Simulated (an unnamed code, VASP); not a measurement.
Two plane-wave programs on AlIn2N3

The input INCAR:

```
SYSTEM = AlIn2N3
  PREC = Accurate
  ENCUT = 600
  EDIFF = 1E-7
  ISMEAR = 0
  SIGMA = 0.1
  LREAL = .False.
  LASPH = .True.
  NELM = 60
  ALGO = Normal
  ISIF = 3
  LWAVE = .False.
  LCHARG = .False.
  GGA = PE
  IBRION = 2
  NSW = 90
  EDIFFG = -0.04
```

File KPOINTS:

```
regular mesh
0
Gamma
  4 4 4
  0 0 0
```

Contents of POSCAR:

```
AlIn2N3
1.0
    4.2134094300      0.0000000000      0.0000000000
    0.0000000000      4.2134094300      0.0000000000
    0.0000000000      0.0000000000      6.0983115900
Al In N
1 2 3
Direct
    0.5000000000      0.5000000000      0.5000000000
    0.5000000000      0.0000000000      0.0000000000
    0.0000000000      0.5000000000      0.0000000000
    0.5000000000      0.0000000000      0.5000000000
    0.0000000000      0.5000000000      0.5000000000
    0.5000000000      0.5000000000      0.0000000000
```

Input for the unnamed code:

```yaml
crystal:
  lattice:
    - [4.21340943, 0.0, 0.0]
    - [0.0, 4.21340943, 0.0]
    - [0.0, 0.0, 6.09831159]
  atoms:
    - { symbol: Al, position: [0.5, 0.5, 0.5] }
    - { symbol: In, position: [0.5, 0.0, 0.0] }
    - { symbol: In, position: [0.0, 0.5, 0.0] }
    - { symbol: "N", position: [0.5, 0.0, 0.5] }
    - { symbol: "N", position: [0.0, 0.5, 0.5] }
    - { symbol: "N", position: [0.5, 0.5, 0.0] }
basis:
  ecutwfc: 420
kpoints:
  mp_grid: { grid: [4, 4, 4] }
hamiltonian:
  xc: pbe
scf:
  occupations: { method: gaussian, width: 0.1 }
  lower_state_search: "off"
output:
  forces: true
  stress: true
  eigenvalues: true
relax:
  adjacent_minimum: "off"
  f_tol: 0.04
  max_steps: 70
  cell: { stress_tol: 0.4 }
```

Alike in both runs: task relaxation of cell and atoms; functional PBE; k mesh 4 × 4 × 4; occupations gaussian, width 0.1 eV; no spin polarisation.

```csv
,VASP,unnamed code
version,VASP 6.6.1,unnamed code
potentials or method,"VASP PAW PBE potentials, release 64 (Al, In_d, N), cutoff 600 eV","scalar-relativistic, plane waves, PAW"
valence electrons in the cell,44,44
```

VASP gave:

* gap on the k mesh at the Fermi level, each at its own relaxed structure (eV): none
* relaxed volume (Å³/atom): 14.58
* relaxed length of the cell vector where the two differ most in proportion (Å): 4.605

Question: What did the unnamed code give for the same quantities?

Answer: gap on the k mesh at the Fermi level, each at its own relaxed structure (eV): none; relaxed volume (Å³/atom): 14.52; relaxed length of the cell vector where the two differ most in proportion (Å): 4.598.

A gap of «none» marks a metal or a gap that the smearing closes.

The k mesh is coarse, so the values compare programs but aren't converged. Noted on VASP's run: the volume moved by over 15 %.

Time and hardware:

|  | unnamed code | VASP |
| --- | --- | --- |
| wall time | 101 s | not given |
| run on | 1 thread | 1 core |
| processor | Intel Xeon at 2.5 GHz (Skylake/Cascade Lake) | Intel Xeon Platinum 8488C (Sapphire Rapids) |
| launch command | `dft run input.yaml --threads 1 --pin off --max-ram 2560MiB --backend cpu --events-out ev --progress --plain --runs-dir out` | `mpirun -np 1 vasp_std > vasp.out` |

Each time is that of a single run on a host shared with other jobs, which can slow it. The unnamed code's time covers its whole relaxation, of 13 steps. The unnamed code was a development build. These times show the scale of the cost.
